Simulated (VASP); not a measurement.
A run of VASP 6.6.1 is set up as follows.

The input INCAR:

```
  PREC = Accurate
  ENCUT = 600
  EDIFF = 1E-6
  ISMEAR = 0
  SIGMA = 0.15
  LREAL = F
  LASPH = T
  NELM = 120
  ALGO = Normal
  ISIF = 2
  LWAVE = F
  LCHARG = T
  GGA = PE
  LELF = T
  LVHAR = T
  NBANDS = 20
  GGA_COMPAT = F
```

File KPOINTS:

```
Automatic mesh
0
Gamma
  5 5 5
```

Contents of POSCAR:

```
GaSeF
1.0
    0.0000000000      2.6429497434      6.6459082815
    1.6709942895      0.0000000000      6.6459082815
    1.6709942895      2.6429497434      0.0000000000
Ga Se F
1 1 1
Direct
    0.3137551566      0.3137551566      0.6862448434
    0.9696309057      0.9696309057      0.0303690943
    0.7166129777      0.7166129777      0.2833870223
```

Potentials or basis: VASP PAW PBE potentials, release 64 (Ga_d, Se, F).

Command:

```sh
$ cat potpaw_PBE.64/Ga_d/POTCAR potpaw_PBE.64/Se/POTCAR potpaw_PBE.64/F/POTCAR > POTCAR
$ mpirun -np 1 vasp_std > vasp.out
```

**Question.** What does it give for the largest force?

**Answer.** 0.034 eV/Å.

**Question.** Estimate the band gap on the k mesh.

**Answer.** Zero (bands 13 and 14 overlap by 1.35 eV).

**Question.** Predict the pressure.

**Answer.** 0.1 GPa.

Stress tensor (GPa, compression positive):
```
 0.31  0.00  0.00
 0.00 -0.07  0.00
 0.00  0.00 -0.05
```

Caveat: the k points lie up to 0.45 Å⁻¹ apart, too coarse for converged energies and pressures of a metal.

Run time: the PBE single point behind this (3 atoms in its input) took 90 s (wall time) on one MPI rank of Intel Xeon 8481C. The host was shared with other jobs, which can slow a run.
